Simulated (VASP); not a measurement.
# TeWSe in VASP: single point with PBEsol+D3(BJ)

Aim: the single point of TeWSe with PBEsol+D3(BJ).

Program: VASP 6.6.1. These are calculated values, not measurements. Logs are shortened: lines on timing, memory, paths and dates and some standing lists are left out, and cuts for length are marked.

### 1 The cell of the first run

The cell holds a slab with vacuum, 3 atoms: a = 3.305 Å, b = 3.305 Å, c = 26.280 Å, α = 90.00°, β = 90.00°, γ = 120.00°.

### 2 Single point, PBEsol+D3(BJ)

INCAR reads:

```
PREC = Accurate
ENCUT = 400
EDIFF = 1E-6
ISMEAR = 0
SIGMA = 0.04
LREAL = False
LASPH = True
NELM = 120
ALGO = Normal
ISIF = 2
LWAVE = False
LCHARG = False
LDIPOL = True
IDIPOL = 3
DIPOL = 0.5 0.5 0.360
GGA = PS
IVDW = 12
NBANDS = 20
GGA_COMPAT = False
NELMDL = -8
```

KPOINTS reads:

```
Automatic mesh
0
Gamma
  12 12 1
```

POSCAR reads:

```
TeWSe
1.0
    3.3046191221      0.0000000000      0.0000000000
   -1.6523095610      2.8618841095      0.0000000000
    0.0000000000      0.0000000000     26.2800000000
Se W Te
1 1 1
Direct
    0.6666666667      0.3333333333      0.2940803280
    0.3333333333      0.6666666667      0.3566100460
    0.6666666667      0.3333333333      0.4287178670
```

Potentials or basis: VASP PAW PBE potentials, release 64 (Se, W_sv, Te).

Started as:

```
cat potpaw_PBE.64/Se/POTCAR potpaw_PBE.64/W_sv/POTCAR potpaw_PBE.64/Te/POTCAR > POTCAR
mpirun -np 1 vasp_std > vasp.out
```

OUTCAR:

```text
PREC = Accurate
   ENCUT = 400
   EDIFF = 1E-6
   ISMEAR = 0
   LREAL = False
   LASPH = True
   NELM = 120
   ISIF = 2
   GGA = PS
   IVDW = 12
   NELMDL = -8
 IVDW          = 12

 ion  position               nearest neighbor table
   1  0.667  0.333  0.294-   2 2.52   2 2.52   2 2.52
   2  0.333  0.667  0.357-   1 2.52   1 2.52   1 2.52   3 2.69   3 2.69   3 2.69
   3  0.667  0.333  0.429-   2 2.69   2 2.69   2 2.69

  LATTYP: Found a hexagonal cell.
 ALAT       =     3.3046191221
 C/A-ratio  =     7.9525049723

  Lattice vectors:

 A1 = (   3.3046191221,   0.0000000000,   0.0000000000)
 A2 = (  -1.6523095610,   2.8618841095,   0.0000000000)
 A3 = (   0.0000000000,   0.0000000000,  26.2800000000)

Analysis of symmetry for initial positions (statically):
=====================================================================
 Subroutine PRICEL returns:
 Original cell was already a primitive cell.

 Routine SETGRP: Setting up the symmetry group for a
 hexagonal supercell.

 Subroutine GETGRP returns: Found  6 space group operations
 (whereof  6 operations were pure point group operations)
 out of a pool of 24 trial point group operations.

The static configuration has the point symmetry C_3v.

Analysis of symmetry for dynamics (positions and initial velocities):
=====================================================================
 Subroutine PRICEL returns:
 Original cell was already a primitive cell.

 Routine SETGRP: Setting up the symmetry group for a
 hexagonal supercell.

 Subroutine GETGRP returns: Found  6 space group operations
 (whereof  6 operations were pure point group operations)
 out of a pool of 24 trial point group operations.

The dynamic configuration has the point symmetry C_3v.

 Subroutine INISYM returns: Found  6 space group operations
 (whereof  6 operations are pure point group operations),
 and found     1 'primitive' translations

----------------------------------------------------------------------------------------

                                     Primitive cell

  volume of cell :     248.5414

  direct lattice vectors                    reciprocal lattice vectors
     3.304619122  0.000000000  0.000000000     0.302606734  0.174710079  0.000000000
    -1.652309561  2.861884110  0.000000000     0.000000000  0.349420159  0.000000000
     0.000000000  0.000000000 26.280000000     0.000000000  0.000000000  0.038051750

  length of vectors
     3.304619122  3.304619122 26.280000000     0.349420159  0.349420159  0.038051750

  position of ions in fractional coordinates (direct lattice)
     0.666666667  0.333333333  0.294080328
     0.333333333  0.666666667  0.356610046
     0.666666667  0.333333333  0.428717867

  ion indices of the primitive-cell ions
   primitive index   ion index
                 1           1
                 2           2
                 3           3

----------------------------------------------------------------------------------------

 KPOINTS: Automatic mesh

Automatic generation of k-mesh.
 Grid dimensions read from file:
 generate k-points for:   12   12    1

 Generating k-lattice:

  Cartesian coordinates                     Fractional coordinates (reciprocal lattice)
     0.025217228  0.014559173  0.000000000     0.083333333  0.000000000  0.000000000
     0.000000000  0.029118347  0.000000000     0.000000000  0.083333333  0.000000000
     0.000000000  0.000000000  0.038051750     0.000000000  0.000000000  1.000000000

  Length of vectors
     0.029118347  0.029118347  0.038051750

  Shift w.r.t. Gamma in fractional coordinates (k-lattice)
     0.000000000  0.000000000  0.000000000

 Subroutine IBZKPT returns following result:
 ===========================================

 Found     19 irreducible k-points:

 Following reciprocal coordinates:
            Coordinates               Weight
  0.000000  0.000000  0.000000      1.000000
  0.083333 -0.000000  0.000000      6.000000
  0.166667 -0.000000  0.000000      6.000000
  0.250000 -0.000000  0.000000      6.000000
  0.333333 -0.000000  0.000000      6.000000
  0.416667 -0.000000  0.000000      6.000000
[... 11 lines left out ...]
  0.333333  0.250000  0.000000     12.000000
  0.333333  0.333333  0.000000      2.000000
   k-points           NKPTS =     19   k-points in BZ     NKDIM =     19   number of bands    NBANDS=     20
   number of dos      NEDOS =    301   number of ions     NIONS =      3
   total plane-waves  NPLWV = 103680
   dimension x,y,z NGX =    24 NGY =   24 NGZ =  180
   dimension x,y,z NGXF=    48 NGYF=   48 NGZF=  360
   ions per type =               1   1   1
   NGX,Y,Z   is equivalent  to a cutoff of  12.07, 12.07, 11.39 a.u.
   NGXF,Y,Z  is equivalent  to a cutoff of  24.15, 24.15, 22.77 a.u.
 SYSTEM =  unknown system
   PREC   = accura    normal or accurate (medium, high low for compatibility)
   ISTART =      0    job   : 0-new  1-cont  2-samecut
   ICHARG =      2    charge: 1-file 2-atom 10-const
   ISPIN  =      1    spin polarized calculation?
   LNONCOLLINEAR =      F non collinear calculations
   LSORBIT =      F    spin-orbit coupling
   LASPH  =      T    aspherical Exc in radial PAW
   ENCUT  =  400.0 eV  29.40 Ry    5.42 a.u.   5.39  5.39 42.86*2*pi/ulx,y,z
   NELM   =    120;   NELMIN=  2; NELMDL= -8     # of ELM steps
   EDIFF  = 0.1E-05   stopping-criterion for ELM
   LREAL  =      F    real-space projection
   EDIFFG = 0.1E-04   stopping-criterion for IOM
   NSW    =      0    number of steps for IOM
   IBRION =     -1    ionic relax: 0-MD 1-quasi-New 2-CG
   NFREE  =      0    steps in history (QN), initial steepest desc. (CG)
   ISIF   =      2    stress and relaxation
   ISYM   =      2    0-nonsym 1-usesym 2-fastsym
   POTIM  = 0.5000    time-step for ionic-motion
   TEBEG  =    0.0;   TEEND  =   0.0 temperature during run
   PSTRESS=    0.0 pullay stress
   NELECT =      26.0000    total number of electrons
   NUPDOWN=      -1.0000    fix difference up-down
   EMIN   =  10.00;   EMAX   =-10.00  energy-range for DOS
   EFERMI =   0.00;   METHOD = LEGACY
   ISMEAR =     0;   SIGMA  =   0.04  broadening in eV -4-tet -1-fermi 0-gaus
   EFERMI_NEDOS =   21; number of points for ismear=-14 and -15
   IALGO  =     38    algorithm
   IMIX   =      4    mixing-type and parameters
     AMIX     =   0.40;   BMIX     =  1.00
     AMIX_MAG =   1.60;   BMIX_MAG =  1.00
  volume/ion in A,a.u.               =      82.85       559.08
  Fermi-wavevector in a.u.,A,eV,Ry     =   0.771376  1.457690  8.095759  0.595022
  Thomas-Fermi vector in A             =   1.872781
   LORBIT       =      0    0 simple, 1 ext, 2 COOP (PROOUT), +10 PAW based schemes
   GGA     = PS    functional components
   LHFCALC =     F    Hartree Fock is set to
   AEXX    =    0.0000 exact exchange contribution
   IVDW    =    12    specifies the selected vdW correction
   LEPSILON=     F    determine dielectric tensor
   LRPA    =     F    only Hartree local field effects (RPA)
 non-spin polarized calculation
 Gauss-broadening in eV      SIGMA  =   0.04
  energy-cutoff  :      400.00
  volume of cell :      248.54
 maximum number of plane-waves:      4609
 NGX is ok and might be reduce to    24
   NGX = 11   NGY = 11   NGZ = 85

 dipolmoment           0.000000      0.000000      0.000004 electrons x Angstroem

 number of electron      25.9999996 magnetization

 dipolmoment           0.000000      0.000000     -0.036006 electrons x Angstroem

 Free energy of the ion-electron system (eV)
  ---------------------------------------------------
  ext. energy  EPLUGINS =         0.00000000
  ---------------------------------------------------
  free energy    TOTEN  =       -22.00102432 eV

  energy without entropy =      -22.00102432  energy(sigma->0) =      -22.00102432

 E-fermi :  -1.3858     XC(G=0):  -3.2559

 val. band max:       -1.7372411989   @ k =   0.3333   0.3333   0.0000
 cond. band min:      -0.2754002444   @ k =   0.1667   0.1667   0.0000
 fundamental gap:      1.4618409545
 Fermi energy:        -1.3857957288

 k-point     1 :       0.0000    0.0000    0.0000
  band No.  band energies     occupation
      1     -75.4460      2.00000
      2     -39.7591      2.00000
      3     -39.5674      2.00000
      4     -39.5674      2.00000
      5     -16.1099      2.00000
      6     -14.6969      2.00000
[... 12 lines left out ...]
     19       3.0937      0.00000
     20       3.2065      0.00000

 k-point     2 :       0.0833   -0.0000    0.0000
  band No.  band energies     occupation
      1     -75.4454      2.00000
      2     -39.7561      2.00000
      3     -39.5825      2.00000
      4     -39.5709      2.00000
      5     -16.0054      2.00000
      6     -14.6136      2.00000
[... 12 lines left out ...]
     19       3.3003      0.00000
     20       3.3388      0.00000

 k-point     3 :       0.1667   -0.0000    0.0000
  band No.  band energies     occupation
      1     -75.4436      2.00000
      2     -39.7481      2.00000
      3     -39.6236      2.00000
      4     -39.5806      2.00000
      5     -15.7098      2.00000
      6     -14.3639      2.00000
[... 12 lines left out ...]
     19       3.6924      0.00000
     20       3.7295      0.00000

 k-point     4 :       0.2500   -0.0000    0.0000
  band No.  band energies     occupation
      1     -75.4411      2.00000
      2     -39.7371      2.00000
      3     -39.6793      2.00000
      4     -39.5938      2.00000
      5     -15.2807      2.00000
      6     -13.9491      2.00000
[... 12 lines left out ...]
     19       4.2326      0.00000
     20       4.3436      0.00000

 k-point     5 :       0.3333   -0.0000    0.0000
  band No.  band energies     occupation
      1     -75.4387      2.00000
      2     -39.7346      2.00000
      3     -39.7258      2.00000
      4     -39.6070      2.00000
      5     -14.8209      2.00000
      6     -13.3892      2.00000
[... 12 lines left out ...]
     19       4.3936      0.00000
     20       4.8769      0.00000

 k-point     6 :       0.4167   -0.0000    0.0000
  band No.  band energies     occupation
      1     -75.4369      2.00000
      2     -39.7744      2.00000
      3     -39.7179      2.00000
      4     -39.6166      2.00000
      5     -14.4622      2.00000
      6     -12.7981      2.00000
[... 12 lines left out ...]
     19       4.4763      0.00000
     20       4.9731      0.00000

 k-point     7 :       0.5000   -0.0000    0.0000
  band No.  band energies     occupation
      1     -75.4363      2.00000
      2     -39.7890      2.00000
      3     -39.7150      2.00000
      4     -39.6201      2.00000
      5     -14.3251      2.00000
      6     -12.5063      2.00000
[... 12 lines left out ...]
     19       4.7677      0.00000
     20       5.1720      0.00000
[... 162 lines left out ...]
 k-point    15 :       0.3333    0.1667    0.0000
  band No.  band energies     occupation
      1     -75.4363      2.00000
      2     -39.7612      2.00000
      3     -39.7150      2.00000
      4     -39.6486      2.00000
      5     -14.3394      2.00000
      6     -12.5836      2.00000
[... 12 lines left out ...]
     19       5.2092      0.00000
     20       5.9579      0.00000

 k-point    16 :       0.4167    0.1667    0.0000
  band No.  band energies     occupation
      1     -75.4357      2.00000
      2     -39.7709      2.00000
      3     -39.7124      2.00000
      4     -39.6546      2.00000
      5     -14.2202      2.00000
      6     -12.3155      2.00000
[... 12 lines left out ...]
     19       5.5359      0.00000
     20       6.1159      0.00000

 k-point    17 :       0.2500    0.2500    0.0000
  band No.  band energies     occupation
      1     -75.4363      2.00000
      2     -39.7481      2.00000
      3     -39.7150      2.00000
      4     -39.6620      2.00000
      5     -14.3442      2.00000
      6     -12.6074      2.00000
[... 12 lines left out ...]
     19       5.3077      0.00000
     20       5.5613      0.00000

 k-point    18 :       0.3333    0.2500    0.0000
  band No.  band energies     occupation
      1     -75.4354      2.00000
      2     -39.7507      2.00000
      3     -39.7110      2.00000
      4     -39.6843      2.00000
      5     -14.1590      2.00000
      6     -12.2035      2.00000
[... 12 lines left out ...]
     19       4.9154      0.00000
     20       6.0904      0.00000

 k-point    19 :       0.3333    0.3333    0.0000
  band No.  band energies     occupation
      1     -75.4350      2.00000
      2     -39.7330      2.00000
      3     -39.7113      2.00000
      4     -39.7095      2.00000
      5     -14.0921      2.00000
      6     -12.0498      2.00000
[... 12 lines left out ...]
     19       4.3733      0.00000
     20       6.4564      0.00000

------------------------ aborting loop because EDIFF is reached ----------------------------------------

 vacuum level on the upper side and lower side of the slab       (xc-potential included)        -0.345         0.329

 Edisp (eV)   -1.00353

 E8    (eV) :    -0.7126

  FORCE on cell =-STRESS in cart. coord.  units (eV):
  Direction    XX          YY          ZZ          XY          YZ          ZX
  --------------------------------------------------------------------------------------
  -------------------------------------------------------------------------------------
  Total       1.15369     1.15369     0.23278     0.00000     0.00000     0.00000
  in kB       7.43708     7.43708     1.50056     0.00000     0.00000     0.00000
  external pressure =        5.46 kB  Pullay stress =        0.00 kB

 VOLUME and BASIS-vectors are now :
 -----------------------------------------------------------------------------
  energy-cutoff  :      400.00
  volume of cell :      248.54
      direct lattice vectors                 reciprocal lattice vectors
     3.304619122  0.000000000  0.000000000     0.302606734  0.174710079  0.000000000
    -1.652309561  2.861884110  0.000000000     0.000000000  0.349420159  0.000000000
     0.000000000  0.000000000 26.280000000     0.000000000  0.000000000  0.038051750

 POSITION                                       TOTAL-FORCE (eV/Angst)
 -----------------------------------------------------------------------------------
      1.65231      0.95396      7.72843         0.000000     -0.000000     -0.074831
     -0.00000      1.90792      9.37171        -0.000000     -0.000000      0.003752
      1.65231      0.95396     11.26671         0.000000      0.000000      0.071078
 -----------------------------------------------------------------------------------
    total drift:                                0.000000     -0.000000     -0.000172

  FREE ENERGIE OF THE ION-ELECTRON SYSTEM (eV)
  ---------------------------------------------------
  free  energy   TOTEN  =       -23.0045572995 eV

  energy  without entropy=      -23.0045572995  energy(sigma->0) =      -23.00455730

 vacuum level on the upper side and lower side of the slab         2.858         3.547
```

It took 2.3 min on 1 thread of Intel Xeon (Emerald Rapids), shared host; peak memory 0.35 GiB.

What came out:

| Quantity | Value |
| --- | --- |
| Free energy | -23.0046 eV |
| Largest force | 0.075 eV/Å |
| Band gap on the k mesh | 1.46 eV (least direct gap 1.80 eV) |
| Dispersion energy per atom | -0.335 eV |

Forces on the atoms (eV/Å):
```
Se   0.000  0.000 -0.075
W    0.000  0.000  0.004
Te   0.000  0.000  0.071
```

Caveat: the PAW data sets were made with another functional, which shifts forces and pressure a little; spin-orbit coupling is left out, which moves the levels of the heavy elements.
